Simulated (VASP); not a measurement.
# GeAs4 (I4/m) in VASP: single point with PBE

Aim: the single point of GeAs4 with PBE.

All numbers are computed with VASP 6.6.1; they aren't measurements. Logs are shortened: lines on timing, memory, paths and dates and some standing lists are left out, and cuts for length are marked.

## Step 1: The cell of the first run

Symmetry: I4/m, No. 87, tetragonal system. Conventional cell: a = 8.006 Å, b = 8.006 Å, c = 3.601 Å, α = 90.00°, β = 90.00°, γ = 90.00°. Within 3.8 Å of Ge (site symmetry 4/m) lie 12 As at 2.62 to 3.72 Å and 2 Ge at 3.60 Å. Within 3.3 Å of As (site symmetry m) lie 2 As at 2.48 Å and 1 Ge at 2.62 Å.

## Step 2: Single point, PBE

Input file INCAR:

```
ALGO     = Normal         # electronic algorithm
EDIFF    = 1E-6           # SCF threshold, eV
ENCUT    = 500            # plane-wave cutoff, eV
GGA      = PE             # functional
GGA_COMPAT= False        
ISIF     = 2              # what is computed and relaxed
ISMEAR   = 0              # smearing method
LASPH    = True           # aspherical terms in the spheres
LCHARG   = False          # write CHGCAR
LREAL    = False          # projectors in reciprocal space
LWAVE    = False          # write WAVECAR
NBANDS   = 25             # bands
NELM     = 120            # most SCF steps
PREC     = Accurate       # precision mode
SIGMA    = 0.2            # smearing width, eV
```

Input file KPOINTS:

```
k-points
0
Gamma
  4 4 4
```

Input file POSCAR:

```
GeAs4
1.0
   -4.0030335922      4.0030335922      1.8007251741
    4.0030335922     -4.0030335922      1.8007251741
    4.0030335922      4.0030335922     -1.8007251741
Ge As
1 4
Direct
    0.0000000000      0.0000000000      0.0000000000
    0.2904996157      0.8487541357      0.1392537514
    0.1512458643      0.2904996157      0.4417454800
    0.7095003843      0.1512458643      0.8607462486
    0.8487541357      0.7095003843      0.5582545200
```

Potentials or basis: VASP PAW PBE potentials, release 64 (Ge_d, As).

Launch:

```console
> cat potpaw_PBE.64/Ge_d/POTCAR potpaw_PBE.64/As/POTCAR > POTCAR
> mpirun -np 1 vasp_std > vasp.out
```

OUTCAR:

```text
EDIFF = 1E-6
   ENCUT = 500
   GGA = PE
   ISIF = 2
   ISMEAR = 0
   LASPH = True
   LREAL = False
   NELM = 120
   PREC = Accurate

 ion  position               nearest neighbor table
   1  0.000  0.000  0.000-   2 2.62   3 2.62   4 2.62   5 2.62
   2  0.290  0.849  0.139-   4 2.48   4 2.48   1 2.62
   3  0.151  0.290  0.442-   5 2.48   5 2.48   1 2.62
   4  0.710  0.151  0.861-   2 2.48   2 2.48   1 2.62
   5  0.849  0.710  0.558-   3 2.48   3 2.48   1 2.62

  LATTYP: Found a body centered tetragonal cell.
 ALAT       =     8.0060671844
 C/A-ratio  =     0.4498401356

  Lattice vectors:

 A1 = (  -4.0030335922,   4.0030335922,   1.8007251741)
 A2 = (   4.0030335922,  -4.0030335922,   1.8007251741)
 A3 = (   4.0030335922,   4.0030335922,  -1.8007251741)

Analysis of symmetry for initial positions (statically):
=====================================================================
 Subroutine PRICEL returns:
 Original cell was already a primitive cell.

 Routine SETGRP: Setting up the symmetry group for a
 body centered tetragonal supercell.

 Subroutine GETGRP returns: Found  8 space group operations
 (whereof  8 operations were pure point group operations)
 out of a pool of 16 trial point group operations.

The static configuration has the point symmetry C_4h.

Analysis of symmetry for dynamics (positions and initial velocities):
=====================================================================
 Subroutine PRICEL returns:
 Original cell was already a primitive cell.

 Routine SETGRP: Setting up the symmetry group for a
 body centered tetragonal supercell.

 Subroutine GETGRP returns: Found  8 space group operations
 (whereof  8 operations were pure point group operations)
 out of a pool of 16 trial point group operations.

The dynamic configuration has the point symmetry C_4h.

 Subroutine INISYM returns: Found  8 space group operations
 (whereof  8 operations are pure point group operations),
 and found     1 'primitive' translations

----------------------------------------------------------------------------------------

                                     Primitive cell

  volume of cell :     115.4213

  direct lattice vectors                    reciprocal lattice vectors
    -4.003033592  4.003033592  1.800725174     0.000000000  0.124905272  0.277665913
     4.003033592 -4.003033592  1.800725174     0.124905272  0.000000000  0.277665913
     4.003033592  4.003033592 -1.800725174     0.124905272  0.124905272  0.000000000

  length of vectors
     5.940636922  5.940636922  5.940636922     0.304466232  0.304466232  0.176642730

  position of ions in fractional coordinates (direct lattice)
     0.000000000  0.000000000  0.000000000
     0.290499616  0.848754136  0.139253751
     0.151245864  0.290499616  0.441745480
     0.709500384  0.151245864  0.860746249
     0.848754136  0.709500384  0.558254520

  ion indices of the primitive-cell ions
   primitive index   ion index
                 1           1
                 2           2
                 3           3
                 4           4
                 5           5

----------------------------------------------------------------------------------------

 KPOINTS: k-points

Automatic generation of k-mesh.
 Grid dimensions read from file:
 generate k-points for:    4    4    4

 Generating k-lattice:

  Cartesian coordinates                     Fractional coordinates (reciprocal lattice)
     0.000000000  0.031226318  0.069416478     0.250000000 -0.000000000  0.000000000
     0.031226318  0.000000000  0.069416478    -0.000000000  0.250000000  0.000000000
     0.031226318  0.031226318  0.000000000     0.000000000  0.000000000  0.250000000

  Length of vectors
     0.076116558  0.076116558  0.044160682

  Shift w.r.t. Gamma in fractional coordinates (k-lattice)
     0.000000000  0.000000000  0.000000000

 Subroutine IBZKPT returns following result:
 ===========================================

 Found     14 irreducible k-points:

 Following reciprocal coordinates:
            Coordinates               Weight
  0.000000  0.000000  0.000000      1.000000
  0.250000  0.000000 -0.000000      8.000000
  0.500000  0.000000 -0.000000      4.000000
  0.250000  0.250000 -0.000000      8.000000
  0.500000  0.250000 -0.000000      8.000000
 -0.250000  0.500000 -0.000000      8.000000
 -0.250000  0.250000  0.000000      4.000000
  0.500000  0.500000 -0.000000      2.000000
  0.250000  0.250000  0.250000      2.000000
 -0.250000  0.250000  0.250000      4.000000
  0.500000  0.500000  0.250000      4.000000
 -0.250000  0.500000  0.250000      8.000000
 -0.250000 -0.250000  0.250000      2.000000
  0.500000  0.500000  0.500000      1.000000
   k-points           NKPTS =     14   k-points in BZ     NKDIM =     14   number of bands    NBANDS=     25
   number of dos      NEDOS =    301   number of ions     NIONS =      5
   total plane-waves  NPLWV = 110592
   dimension x,y,z NGX =    48 NGY =   48 NGZ =   48
   dimension x,y,z NGXF=    96 NGYF=   96 NGZF=   96
   ions per type =               1   4
   NGX,Y,Z   is equivalent  to a cutoff of  13.43, 13.43, 13.43 a.u.
   NGXF,Y,Z  is equivalent  to a cutoff of  26.87, 26.87, 26.87 a.u.
 SYSTEM =  unknown system
   PREC   = accura    normal or accurate (medium, high low for compatibility)
   ISTART =      0    job   : 0-new  1-cont  2-samecut
   ICHARG =      2    charge: 1-file 2-atom 10-const
   ISPIN  =      1    spin polarized calculation?
   LNONCOLLINEAR =      F non collinear calculations
   LSORBIT =      F    spin-orbit coupling
   LASPH  =      T    aspherical Exc in radial PAW
   ENCUT  =  500.0 eV  36.75 Ry    6.06 a.u.  10.83 10.83 10.83*2*pi/ulx,y,z
   NELM   =    120;   NELMIN=  2; NELMDL= -5     # of ELM steps
   EDIFF  = 0.1E-05   stopping-criterion for ELM
   LREAL  =      F    real-space projection
   EDIFFG = 0.1E-04   stopping-criterion for IOM
   NSW    =      0    number of steps for IOM
   IBRION =     -1    ionic relax: 0-MD 1-quasi-New 2-CG
   NFREE  =      0    steps in history (QN), initial steepest desc. (CG)
   ISIF   =      2    stress and relaxation
   ISYM   =      2    0-nonsym 1-usesym 2-fastsym
   POTIM  = 0.5000    time-step for ionic-motion
   TEBEG  =    0.0;   TEEND  =   0.0 temperature during run
   PSTRESS=    0.0 pullay stress
   NELECT =      34.0000    total number of electrons
   NUPDOWN=      -1.0000    fix difference up-down
   EMIN   =  10.00;   EMAX   =-10.00  energy-range for DOS
   EFERMI =   0.00;   METHOD = LEGACY
   ISMEAR =     0;   SIGMA  =   0.20  broadening in eV -4-tet -1-fermi 0-gaus
   EFERMI_NEDOS =   21; number of points for ismear=-14 and -15
   IALGO  =     38    algorithm
   IMIX   =      4    mixing-type and parameters
     AMIX     =   0.40;   BMIX     =  1.00
     AMIX_MAG =   1.60;   BMIX_MAG =  1.00
  volume/ion in A,a.u.               =      23.08       155.78
  Fermi-wavevector in a.u.,A,eV,Ry     =   1.089279  2.058439 16.143707  1.186529
  Thomas-Fermi vector in A             =   2.225479
   LORBIT       =      0    0 simple, 1 ext, 2 COOP (PROOUT), +10 PAW based schemes
   GGA     = PE    functional components
   LHFCALC =     F    Hartree Fock is set to
   AEXX    =    0.0000 exact exchange contribution
   IVDW    =     0    specifies the selected vdW correction
   LEPSILON=     F    determine dielectric tensor
   LRPA    =     F    only Hartree local field effects (RPA)
 non-spin polarized calculation
 Gauss-broadening in eV      SIGMA  =   0.20
  energy-cutoff  :      500.00
  volume of cell :      115.42
 maximum number of plane-waves:      2954
 NGX is ok and might be reduce to    48

 number of electron      33.9999989 magnetization

 Free energy of the ion-electron system (eV)
  ---------------------------------------------------
  ext. energy  EPLUGINS =         0.00000000
  ---------------------------------------------------
  free energy    TOTEN  =       -22.06626256 eV

  energy without entropy =      -22.03090869  energy(sigma->0) =      -22.04858562

 E-fermi :   4.2147     XC(G=0):  -9.7466

 val. band max:        4.2100718063   @ k =   0.5000   0.5000  -0.0000
 cond. band min:       4.5457381846   @ k =   0.2500   0.0000  -0.0000
 fundamental gap:      0.3356663783
 Fermi energy:         4.2147418745

 k-point     1 :       0.0000    0.0000    0.0000
  band No.  band energies     occupation
      1     -20.4973      2.00000
      2     -20.4551      2.00000
      3     -20.4551      2.00000
      4     -20.4139      2.00000
      5     -20.3885      2.00000
      6      -9.6285      2.00000
[... 17 lines left out ...]
     24       9.8569      0.00000
     25      10.1351      0.00000

 k-point     2 :       0.2500    0.0000   -0.0000
  band No.  band energies     occupation
      1     -20.4904      2.00000
      2     -20.4572      2.00000
      3     -20.4572      2.00000
      4     -20.4134      2.00000
      5     -20.3883      2.00000
      6      -8.9047      2.00000
[... 17 lines left out ...]
     24      10.0401      0.00000
     25      10.1456      0.00000

 k-point     3 :       0.5000    0.0000   -0.0000
  band No.  band energies     occupation
      1     -20.4835      2.00000
      2     -20.4593      2.00000
      3     -20.4593      2.00000
      4     -20.4130      2.00000
      5     -20.3880      2.00000
      6      -7.2093      2.00000
[... 272 lines left out ...]
 k-point    13 :      -0.2500   -0.2500    0.2500
  band No.  band energies     occupation
      1     -20.4835      2.00000
      2     -20.4593      2.00000
      3     -20.4593      2.00000
      4     -20.4130      2.00000
      5     -20.3880      2.00000
      6      -7.3120      2.00000
[... 17 lines left out ...]
     24       9.4986      0.00000
     25       9.4986      0.00000

 k-point    14 :       0.5000    0.5000    0.5000
  band No.  band energies     occupation
      1     -20.4971      2.00000
      2     -20.4551      2.00000
      3     -20.4551      2.00000
      4     -20.4133      2.00000
      5     -20.3884      2.00000
      6      -8.7129      2.00000
[... 17 lines left out ...]
     24       9.3674      0.00000
     25       9.3683      0.00000

------------------------ aborting loop because EDIFF is reached ----------------------------------------

  FORCE on cell =-STRESS in cart. coord.  units (eV):
  Direction    XX          YY          ZZ          XY          YZ          ZX
  --------------------------------------------------------------------------------------
  -------------------------------------------------------------------------------------
  Total        0.2598947      0.2598947      0.2609494     -0.0000007      0.0000000      0.0000000
  in kB        3.6076316      3.6076316      3.6222708     -0.0000098      0.0000000      0.0000000
  external PRESSURE =       3.6125113 kB  Pullay stress =       0.0000000 kB

 VOLUME and BASIS-vectors are now :
 -----------------------------------------------------------------------------
  energy-cutoff  :      500.00
  volume of cell :      115.42
      direct lattice vectors                 reciprocal lattice vectors
    -4.003033592  4.003033592  1.800725174     0.000000000  0.124905272  0.277665913
     4.003033592 -4.003033592  1.800725174     0.124905272  0.000000000  0.277665913
     4.003033592  4.003033592 -1.800725174     0.124905272  0.124905272  0.000000000

 POSITION                                       TOTAL-FORCE (eV/Angst)
 -----------------------------------------------------------------------------------
      0.00000      0.00000      0.00000        -0.000000      0.000000      0.000000
      2.79215     -1.67727      1.80073         0.019413      0.021209      0.000000
      2.32576      1.21088      0.00000         0.021209     -0.019413     -0.000000
      1.21088      5.68031      0.00000        -0.019413     -0.021209     -0.000000
      1.67727      2.79215      1.80073        -0.021209      0.019413     -0.000000
 -----------------------------------------------------------------------------------
    total drift:                               -0.000000      0.000000      0.000000

  FREE ENERGIE OF THE ION-ELECTRON SYSTEM (eV)
  ---------------------------------------------------
  free  energy   TOTEN  =       -22.0662625573 eV

  energy  without entropy=      -22.0309086872  energy(sigma->0) =      -22.04858562
```

Run time: 60 s. Hardware: 1 thread of Intel Xeon (Emerald Rapids), shared host; peak memory 0.32 GiB.

Results:

```yaml
Free_energy: -22.0663 eV
Pressure: 0.4 GPa
Largest_force: 0.029 eV/Å
Band_gap_on_the_k_mesh: zero (bands 17 and 18 overlap by 2.35 eV)
```

Forces on the atoms (eV/Å):
```
Ge   0.000  0.000  0.000
As   0.019  0.021  0.000
As   0.021 -0.019  0.000
As  -0.019 -0.021  0.000
As  -0.021  0.019  0.000
```

Caveat: the k points lie up to 0.48 Å⁻¹ apart, too coarse for converged energies and pressures of a metal.

The gap in the log of VASP goes by the Fermi energy; the results here count the filled bands.